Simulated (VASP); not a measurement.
# Si10GeO24 (a cell with a defect) in VASP: a series of runs

Runs on Si10GeO24 (a cell with a defect). Level: LDA. Tasks: single point.

Program: VASP 6.6.1. These are calculated values, not measurements. Logs are shortened: lines on timing, memory, paths and dates and some standing lists are left out, and cuts for length are marked.

### 1 The cell of the first run

The cell holds a defect, 35 atoms: a = 7.303 Å, b = 7.303 Å, c = 9.825 Å, α = 70.35°, β = 70.35°, γ = 71.26°.

### 2 Single point, LDA

The input, INCAR:

```
SYSTEM = Si10GeO24
PREC = Accurate
ENCUT = 520
EDIFF = 1E-6
ISMEAR = -1
SIGMA = 0.02
LREAL = Auto
LASPH = .TRUE.
NELM = 80
ALGO = Normal
ISIF = 2
LWAVE = .FALSE.
LCHARG = .FALSE.
GGA = CA
NELECT = 200.0
NBANDS = 122
```

The input, KPOINTS:

```
Automatic mesh
0
G
  2 2 2
  0 0 0
```

The input, POSCAR:

```
Si10GeO24
1.0
   -2.4561950000      4.2542550000      5.4038500000
    4.9123900000      0.0000000000      5.4038500000
    4.9123900000      8.5085090000      0.0000000000
Si Ge O
10 1 24
Direct
    0.0988750396      0.5809868143      0.9569790828
    0.1044321411      0.5790176138      0.4506280986
    0.3992165988      0.9366344161      0.5265246414
   -0.0089933158      0.0092475167      0.7554681757
    0.5984862870      0.0182459417      0.1879473275
    0.8954000190      0.4379208185      0.2933459710
    0.4985385784      0.5037133596      0.5256075864
    0.5793428916      0.0665141637      0.7015866019
    0.9096267060      0.4404711447      0.7878175413
    0.5153568892      0.4939458009      0.0289887346
    0.0050818146      1.0183036024      0.2435009498
    0.3210422629      0.5179740429      0.9741968464
    0.9387598362      0.5321508296      0.1158999683
    0.8875638257      0.2066174657      0.3429099366
    0.1699182146      0.1167514733      0.0905244223
    0.5792129961      0.9145323608      0.0749353220
    0.5765988983      0.2559875693      0.1097557378
    0.3220478074      0.4679262224      0.4808568498
    0.9399553934      0.5459443695      0.6109845792
    0.9276562548      0.2063506949      0.8150092754
    0.1733013633      0.0372348312      0.6057145360
    0.5665739882      1.0063452683      0.5576235845
    0.5650022329      0.3088838332      0.6509939948
    0.8170893254      0.9332947647      0.2249882876
    0.4297115714     -0.0030951923      0.3485687228
    0.4207796539      0.6969362959      0.5925408651
    0.6821783905      0.5499779966      0.3823861668
    0.0665775930      0.4702890283      0.3479702702
    0.0926223127      0.8126648002      0.3815649747
    0.8107857870      0.9782130620      0.7126688679
    0.4053376487     -0.0103890078      0.8331775369
    0.4923942372      0.6055749762      0.1496454357
    0.6908850005      0.5379068600      0.8755151740
    0.0767033925      0.4765680619      0.8433707813
    0.0502212939      0.8187419309      0.8856108829
```

Potentials or basis: VASP PAW LDA potentials, release 64 (Si, Ge_d, O).

Launch:

```bash
$ cat potpaw_LDA.64/Si/POTCAR potpaw_LDA.64/Ge_d/POTCAR potpaw_LDA.64/O/POTCAR > POTCAR
$ mpirun -np 1 vasp_std > vasp.out
```

OUTCAR:

```text
SYSTEM = Si10GeO24
   PREC = Accurate
   ENCUT = 520
   EDIFF = 1E-6
   ISMEAR = -1
   LREAL = Auto
   LASPH = .TRUE.
   NELM = 80
   ISIF = 2
   GGA = CA
   NELECT = 200.0

 ion  position               nearest neighbor table
   1  0.099  0.581  0.957-  12 1.59  35 1.61  13 1.61  34 1.62   9 3.05   6 3.10   4 3.10
   2  0.104  0.579  0.451-  29 1.60  28 1.61  18 1.61  19 1.63   7 3.04   6 3.07   9 3.09
   3  0.399  0.937  0.527-  25 1.61  22 1.61  21 1.62  26 1.62   8 3.00   7 3.01   4 3.08   5 3.08

   4  0.991  0.009  0.755-  35 1.60  20 1.61  30 1.61  21 1.62   3 3.08   8 3.10   1 3.10   9 3.12

   5  0.598  0.018  0.188-  16 1.60  17 1.62  24 1.63  25 1.64   3 3.08
   6  0.895  0.438  0.293-  13 1.60  14 1.61  27 1.61  28 1.62   7 3.04   2 3.07   1 3.10
   7  0.499  0.504  0.526-  23 1.60  27 1.61  18 1.61  26 1.61   3 3.01   6 3.04   2 3.04   8 3.05

   8  0.579  0.067  0.702-  31 1.57  30 1.63  23 1.65  22 1.65   3 3.00   7 3.05   4 3.10
   9  0.910  0.440  0.788-  33 1.60  20 1.61  34 1.61  19 1.62   1 3.05  10 3.06   2 3.09   4 3.12

  10  0.515  0.494  0.029-  32 1.59  12 1.62  33 1.63  17 1.63   9 3.06
  11  0.005  0.018  0.244-  15 1.68  24 1.76  29 1.76  14 1.78
  12  0.321  0.518  0.974-   1 1.59  10 1.62
  13  0.939  0.532  0.116-   6 1.60   1 1.61
  14  0.888  0.207  0.343-   6 1.61  11 1.78
  15  0.170  0.117  0.091-  11 1.68
  16  0.579  0.915  0.075-   5 1.60
  17  0.577  0.256  0.110-   5 1.62  10 1.63
  18  0.322  0.468  0.481-   7 1.61   2 1.61
  19  0.940  0.546  0.611-   9 1.62   2 1.63
  20  0.928  0.206  0.815-   9 1.61   4 1.61
  21  0.173  0.037  0.606-   3 1.62   4 1.62
  22  0.567  0.006  0.558-   3 1.61   8 1.65
  23  0.565  0.309  0.651-   7 1.60   8 1.65
  24  0.817  0.933  0.225-   5 1.63  11 1.76
  25  0.430  0.997  0.349-   3 1.61   5 1.64
  26  0.421  0.697  0.593-   7 1.61   3 1.62
  27  0.682  0.550  0.382-   7 1.61   6 1.61
  28  0.067  0.470  0.348-   2 1.61   6 1.62
  29  0.093  0.813  0.382-   2 1.60  11 1.76
  30  0.811  0.978  0.713-   4 1.61   8 1.63
  31  0.405  0.990  0.833-   8 1.57
  32  0.492  0.606  0.150-  10 1.59
  33  0.691  0.538  0.876-   9 1.60  10 1.63
  34  0.077  0.477  0.843-   9 1.61   1 1.62
  35  0.050  0.819  0.886-   4 1.60   1 1.61

  LATTYP: Found a base centered monoclinic cell.
 ALAT       =    11.8717293927
 B/A-ratio  =     0.7167034405
 C/A-ratio  =     0.8275778210
 COS(beta)  =    -0.4137889470

  Lattice vectors:

 A1 = (   2.4561950000,  -4.2542550000,  -5.4038500000)
 A2 = (  -4.9123900000,   0.0000000000,  -5.4038500000)
 A3 = (   4.9123900000,   8.5085090000,   0.0000000000)

Analysis of symmetry for initial positions (statically):
=====================================================================
 Subroutine PRICEL returns:
 Original cell was already a primitive cell.

 Routine SETGRP: Setting up the symmetry group for a
 base centered monoclinic supercell.

 Subroutine GETGRP returns: Found  1 space group operations
 (whereof  1 operations were pure point group operations)
 out of a pool of  4 trial point group operations.

The static configuration has the point symmetry C_1 .

Analysis of symmetry for dynamics (positions and initial velocities):
=====================================================================
 Subroutine PRICEL returns:
 Original cell was already a primitive cell.

 Routine SETGRP: Setting up the symmetry group for a
 base centered monoclinic supercell.

 Subroutine GETGRP returns: Found  1 space group operations
 (whereof  1 operations were pure point group operations)
 out of a pool of  4 trial point group operations.

The dynamic configuration has the point symmetry C_1 .

 Subroutine INISYM returns: Found  1 space group operations
 (whereof  1 operations are pure point group operations),
 and found     1 'primitive' translations

----------------------------------------------------------------------------------------

                                     Primitive cell

  volume of cell :     451.7307

  direct lattice vectors                    reciprocal lattice vectors
    -2.456195000  4.254255000  5.403850000    -0.101783447  0.058764701  0.092526622
     4.912390000  0.000000000  5.403850000     0.101783447 -0.058764701  0.092526627
     4.912390000  8.508509000  0.000000000     0.050891729  0.088147051 -0.046263316

  length of vectors
     7.302956546  7.302956274  9.824779942     0.149580533  0.149580536  0.111804138

  position of ions in fractional coordinates (direct lattice)
     0.098875040  0.580986814  0.956979083
     0.104432141  0.579017614  0.450628099
     0.399216599  0.936634416  0.526524641
     0.991006684  0.009247517  0.755468176
     0.598486287  0.018245942  0.187947327
     0.895400019  0.437920818  0.293345971
[... 27 lines left out ...]
     0.076703393  0.476568062  0.843370781
     0.050221294  0.818741931  0.885610883

  ion indices of the primitive-cell ions
   primitive index   ion index
[... 52 lines left out ...]
   NGX,Y,Z   is equivalent  to a cutoff of  12.29, 12.29, 13.54 a.u.
   NGXF,Y,Z  is equivalent  to a cutoff of  24.59, 24.59, 27.07 a.u.
 SYSTEM =  Si10GeO24
   PREC   = accura    normal or accurate (medium, high low for compatibility)
   ISTART =      0    job   : 0-new  1-cont  2-samecut
   ICHARG =      2    charge: 1-file 2-atom 10-const
   ISPIN  =      1    spin polarized calculation?
   LNONCOLLINEAR =      F non collinear calculations
   LSORBIT =      F    spin-orbit coupling
   LASPH  =      T    aspherical Exc in radial PAW
   ENCUT  =  520.0 eV  38.22 Ry    6.18 a.u.  13.58 13.58 18.27*2*pi/ulx,y,z
   NELM   =     80;   NELMIN=  2; NELMDL= -5     # of ELM steps
   EDIFF  = 0.1E-05   stopping-criterion for ELM
   LREAL  =      T    real-space projection
   EDIFFG = 0.1E-04   stopping-criterion for IOM
   NSW    =      0    number of steps for IOM
   IBRION =     -1    ionic relax: 0-MD 1-quasi-New 2-CG
   NFREE  =      0    steps in history (QN), initial steepest desc. (CG)
   ISIF   =      2    stress and relaxation
   ISYM   =      2    0-nonsym 1-usesym 2-fastsym
   POTIM  = 0.5000    time-step for ionic-motion
   TEBEG  =    0.0;   TEEND  =   0.0 temperature during run
   PSTRESS=    0.0 pullay stress
   NELECT =     200.0000    total number of electrons
   NUPDOWN=      -1.0000    fix difference up-down
   EMIN   =  10.00;   EMAX   =-10.00  energy-range for DOS
   EFERMI =   0.00;   METHOD = LEGACY
   ISMEAR =    -1;   SIGMA  =   0.02  broadening in eV -4-tet -1-fermi 0-gaus
   EFERMI_NEDOS =   21; number of points for ismear=-14 and -15
   IALGO  =     38    algorithm
   IMIX   =      4    mixing-type and parameters
     AMIX     =   0.40;   BMIX     =  1.00
     AMIX_MAG =   1.60;   BMIX_MAG =  1.00
  volume/ion in A,a.u.               =      12.91        87.10
  Fermi-wavevector in a.u.,A,eV,Ry     =   1.247742  2.357891 21.182384  1.556861
  Thomas-Fermi vector in A             =   2.381861
   LORBIT       =      0    0 simple, 1 ext, 2 COOP (PROOUT), +10 PAW based schemes
   GGA     = CA    functional components
   LHFCALC =     F    Hartree Fock is set to
   AEXX    =    0.0000 exact exchange contribution
   IVDW    =     0    specifies the selected vdW correction
   LEPSILON=     F    determine dielectric tensor
   LRPA    =     F    only Hartree local field effects (RPA)
 non-spin polarized calculation
  energy-cutoff  :      520.00
  volume of cell :      451.73
 maximum number of plane-waves:     12194
   NGX = 27   NGY = 27   NGZ = 37

 number of electron     200.0000014 magnetization

 Free energy of the ion-electron system (eV)
  ---------------------------------------------------
  ext. energy  EPLUGINS =         0.00000000
  ---------------------------------------------------
  free energy    TOTEN  =      -280.75503387 eV

  energy without entropy =     -280.72313387  energy(sigma->0) =     -280.73908387

 E-fermi :   1.6773     XC(G=0):  -9.8465

 val. band max:        1.6689871188   @ k =   0.5000   0.5000   0.5000
 cond. band min:       1.6811854416   @ k =   0.0000   0.0000   0.0000
 fundamental gap:      0.0121983228
 Fermi energy:         1.6773235364

 k-point     1 :       0.0000    0.0000    0.0000
  band No.  band energies     occupation
      1     -22.3989      2.00000
      2     -22.3661      2.00000
      3     -22.3014      2.00000
      4     -22.1037      2.00000
      5     -22.0793      2.00000
      6     -18.9764      2.00000
[... 909 lines left out ...]
    111       9.2898      0.00000
    112       9.4197      0.00000
 [bands above 112 left out]

------------------------ aborting loop because EDIFF is reached ----------------------------------------

  FORCE on cell =-STRESS in cart. coord.  units (eV):
  Direction    XX          YY          ZZ          XY          YZ          ZX
  --------------------------------------------------------------------------------------
  -------------------------------------------------------------------------------------
  Total       14.9201974     14.3460157      8.8550294     -2.4033690     -1.3325147     -0.9594410
  in kB       52.9182601     50.8817794     31.4066053     -8.5241571     -4.7261009     -3.4029005
  external PRESSURE =      45.0688816 kB  Pullay stress =       0.0000000 kB

 VOLUME and BASIS-vectors are now :
 -----------------------------------------------------------------------------
  energy-cutoff  :      520.00
  volume of cell :      451.73
      direct lattice vectors                 reciprocal lattice vectors
    -2.456195000  4.254255000  5.403850000    -0.101783447  0.058764701  0.092526622
     4.912390000  0.000000000  5.403850000     0.101783447 -0.058764701  0.092526627
     4.912390000  8.508509000  0.000000000     0.050891729  0.088147051 -0.046263316

 POSITION                                       TOTAL-FORCE (eV/Angst)
 -----------------------------------------------------------------------------------
      7.31223      8.56310      3.67387        -0.008533     -0.001040      0.004564
      4.80152      4.27845      3.69326        -0.026498      0.009118     -0.010140
      6.20705      6.17831      7.21874         0.024272     -0.023622     -0.014922
      1.32248     10.64390      5.40522         0.018529      0.025977      0.005625
     -0.45710      4.14526      3.33273         0.050303      0.017906      0.006046
      1.39299      6.30520      7.20507         0.031076     -0.038991      0.034614
[... 27 lines left out ...]
      6.29566      7.50214      2.98980        -0.011674     -0.006503      0.012987
      8.24909      7.74888      4.69575        -0.005049      0.002657     -0.000131
 -----------------------------------------------------------------------------------
    total drift:                                0.010694     -0.014782      0.003082

  FREE ENERGIE OF THE ION-ELECTRON SYSTEM (eV)
  ---------------------------------------------------
  free  energy   TOTEN  =      -280.7550338717 eV

  energy  without entropy=     -280.7231338667  energy(sigma->0) =     -280.73908387
```

Run time: 52 min. Hardware: 1 thread of Intel Xeon 8259CL, shared host; peak memory 0.57 GiB.

What came out:

```
Free energy   : -280.7550 eV
Largest force : 0.273 eV/Å
```

Forces in eV/Å, atoms in the order of the input:
```
Si  -0.009 -0.001  0.005
Si  -0.026  0.009 -0.010
Si   0.024 -0.024 -0.015
Si   0.019  0.026  0.006
Si   0.050  0.018  0.006
Si   0.031 -0.039  0.035
Si   0.010  0.004  0.000
Si  -0.061  0.010  0.120
Si  -0.004 -0.009 -0.004
Si  -0.059 -0.086 -0.016
Ge   0.019  0.064 -0.101
O   -0.009  0.026  0.009
O    0.002  0.002 -0.008
O    0.026  0.032 -0.036
O   -0.095 -0.100  0.236
O   -0.099 -0.096 -0.067
O   -0.001  0.003 -0.003
O   -0.010  0.006 -0.010
O    0.000 -0.012  0.004
O    0.001 -0.001 -0.007
O    0.003 -0.010  0.007
O   -0.012  0.011  0.030
O   -0.016  0.037 -0.011
O   -0.020 -0.012 -0.069
O   -0.004 -0.032  0.005
O    0.015  0.014 -0.006
O    0.015  0.000  0.013
O   -0.017  0.005 -0.004
O    0.007  0.047  0.009
O   -0.003 -0.021 -0.015
O    0.080  0.036 -0.167
O    0.129  0.096  0.060
O    0.029  0.001 -0.008
O   -0.012 -0.007  0.013
O   -0.005  0.003  0.000
```

Levels at points of the mesh, in eV from the Fermi level:
```
           k point  band 97  band 98  band 99  band 100  band 101  band 102  band 103  band 104
(0.00, 0.00, 0.00)    -0.50    -0.22    -0.02      0.00      0.31      4.13      5.82      6.83
(0.50, 0.00, 0.00)    -0.47    -0.23    -0.11     -0.04      0.31      4.97      5.88      6.20
(0.00, 0.50, 0.00)    -0.45    -0.27    -0.20     -0.04      0.04      5.06      5.58      6.24
(0.50, 0.50, 0.00)    -0.42    -0.26    -0.18     -0.05     -0.02      5.26      6.23      6.51
(0.00, 0.00, 0.50)    -0.46    -0.23    -0.06     -0.03      0.30      4.63      5.23      6.55
(0.50, 0.00, 0.50)    -0.49    -0.23    -0.11     -0.01      0.30      5.05      5.84      6.30
(0.00, 0.50, 0.50)    -0.46    -0.28    -0.19     -0.06      0.01      5.08      5.90      6.25
(0.50, 0.50, 0.50)    -0.44    -0.26    -0.16     -0.05     -0.01      5.21      6.05      6.53
```

Caveat: the k points lie up to 0.47 Å⁻¹ apart; the cell carries a net charge on a neutralising background, which shifts energy and pressure; the cell is charged against a uniform background, so pressure and absolute levels hang on convention.

### 3 Single point, LDA

The input, INCAR:

```
PREC = Accurate
ENCUT = 520
EDIFF = 1E-6
ISMEAR = -1
SIGMA = 0.02
LREAL = Auto
LASPH = True
NELM = 100
ALGO = Normal
ISIF = 2
LWAVE = False
LCHARG = True
LELF = True
LVHAR = True
NBANDS = 122
NELECT = 200.0
```

The input, KPOINTS:

```
Automatic mesh
0
Gamma
  2 2 2
```

The input, POSCAR:

```
Si10GeO24
1.0
   -2.4561950000      4.2542550000      5.4038500000
    4.9123900000      0.0000000000      5.4038500000
    4.9123900000      8.5085090000      0.0000000000
Si Ge O
10 1 24
Direct
    0.0784835083      0.5960701895      0.9526001727
    0.1162872665      0.5851352378      0.4309166641
    0.4288622100      0.8981224399      0.5438296885
   -0.0071941750      0.0082473131      0.7670597581
    0.6022981621      0.0882759656      0.2052521814
    0.9624904727      0.3674679829      0.2715082154
    0.5265969598      0.4499059039      0.4997586829
    0.5567068578      0.0519852783      0.7457660404
    0.8978228607      0.4708857452      0.7679000640
    0.4783896572      0.5364010938      0.0145246845
    0.2597118099      0.9442903367      0.1593510372
    0.3119610994      0.5186759464      0.9467940779
    0.9314902525      0.5091359677      0.1083945420
    1.1299415304      0.1696121212      0.2531417190
    0.0423189384      0.0541700463      0.0700364123
    0.5084935577      0.9623520432      0.1494227414
    0.5437056287      0.3229283452      0.1276519318
    0.3277785562      0.4438257629      0.4649439095
    0.9405429909      0.5771962135      0.5898526144
    0.9498818433      0.2315684190      0.7855729387
    0.1917225298     -0.0405001605      0.6315436076
    0.5579155010      0.9194798745      0.6388736487
    0.5355127397      0.2902735053      0.6571031716
    0.8504009579      1.0211004716      0.1943666596
    0.4897106641      0.0520416051      0.3832436398
    0.4947319143      0.6727684789      0.5201455719
    0.7297472115      0.3780955303      0.3766186622
    0.0461385359      0.4893119299      0.3386160728
    0.1485834013      0.8044554506      0.3465581716
    0.7960802301      0.9854544165      0.7415357615
    0.3866777315      0.0212843696      0.8938206832
    0.3829950020      0.6975995741      0.1092767955
    0.6760149739      0.5492577483      0.8686924956
    0.0534896862      0.5268080644      0.8217947745
    0.0200068124      0.8364581154      0.9177626677
```

Potentials or basis: VASP PAW LDA potentials, release 64 (Si, Ge_d, O).

Launch:

```bash
$ cat potpaw_LDA.64/Si/POTCAR potpaw_LDA.64/Ge_d/POTCAR potpaw_LDA.64/O/POTCAR > POTCAR
$ mpirun -np 1 vasp_std > vasp.out
```

Run time: 29 min. Hardware: 1 thread of Intel Xeon 8259CL, shared host; peak memory 0.55 GiB.

Results (log left out):

| Item | Value |
| --- | --- |
| Free energy | -282.2145 eV |
| Largest force | 1.572 eV/Å |

Forces in eV/Å, atoms in the order of the input:
```
Si  -0.079  0.009 -0.001
Si   0.021  0.021  0.048
Si   0.007 -0.016  0.036
Si  -0.055 -0.111  0.038
Si  -0.092 -0.053  0.091
Si   0.089  0.024  0.064
Si   0.026  0.050  0.061
Si   0.075  0.097  0.015
Si  -0.030 -0.026 -0.017
Si  -0.085  0.005  0.073
Ge  -0.048 -0.228  0.023
O   -0.074  0.080 -0.036
O    0.049 -0.008  0.063
O   -0.030  0.055  0.085
O    0.555 -0.272 -1.446
O   -0.027 -0.132  0.052
O   -0.131  0.070  0.185
O   -0.033 -0.004  0.046
O   -0.018  0.008  0.080
O   -0.049 -0.075 -0.010
O   -0.029 -0.180  0.085
O    0.179  0.050 -0.054
O   -0.026  0.053 -0.003
O   -0.134  0.054 -0.052
O   -0.223  0.128  0.188
O    0.001  0.038  0.008
O    0.001 -0.013  0.074
O    0.035  0.004  0.066
O    0.018  0.014  0.077
O   -0.004 -0.068 -0.030
O    0.412  0.424  0.132
O   -0.002  0.038  0.014
O   -0.032 -0.020  0.024
O   -0.096  0.076 -0.040
O   -0.170 -0.093  0.064
```

Levels at points of the mesh, in eV from the Fermi level:
```csv
k point,band 96,band 97,band 98,band 99,band 100,band 101,band 102,band 103,band 104,band 105
"(0.00, 0.00, 0.00)",-1.65,-1.44,-1.14,-0.85,-0.54,2.17,2.86,4.18,5.44,5.93
"(0.50, 0.00, 0.00)",-1.69,-1.42,-1.06,-0.86,-0.55,1.87,3.62,4.57,4.78,5.55
"(0.00, 0.50, 0.00)",-1.58,-1.45,-1.14,-0.84,-0.53,2.16,3.48,4.44,4.97,5.57
"(0.50, 0.50, 0.00)",-1.56,-1.49,-1.05,-0.86,-0.53,1.91,3.75,4.82,5.25,5.45
"(0.00, 0.00, 0.50)",-1.63,-1.46,-1.17,-0.86,-0.53,2.15,3.24,3.98,4.90,5.94
"(0.50, 0.00, 0.50)",-1.69,-1.43,-1.09,-0.85,-0.55,1.88,3.58,4.59,4.94,5.55
"(0.00, 0.50, 0.50)",-1.59,-1.46,-1.16,-0.85,-0.52,2.15,3.53,4.71,4.94,5.16
"(0.50, 0.50, 0.50)",-1.57,-1.50,-1.08,-0.86,-0.54,1.90,3.70,4.62,5.24,5.75
```

Caveat: the k points lie up to 0.47 Å⁻¹ apart; the cell carries a net charge on a neutralising background, which shifts energy and pressure; the cell is charged against a uniform background, so pressure and absolute levels hang on convention.
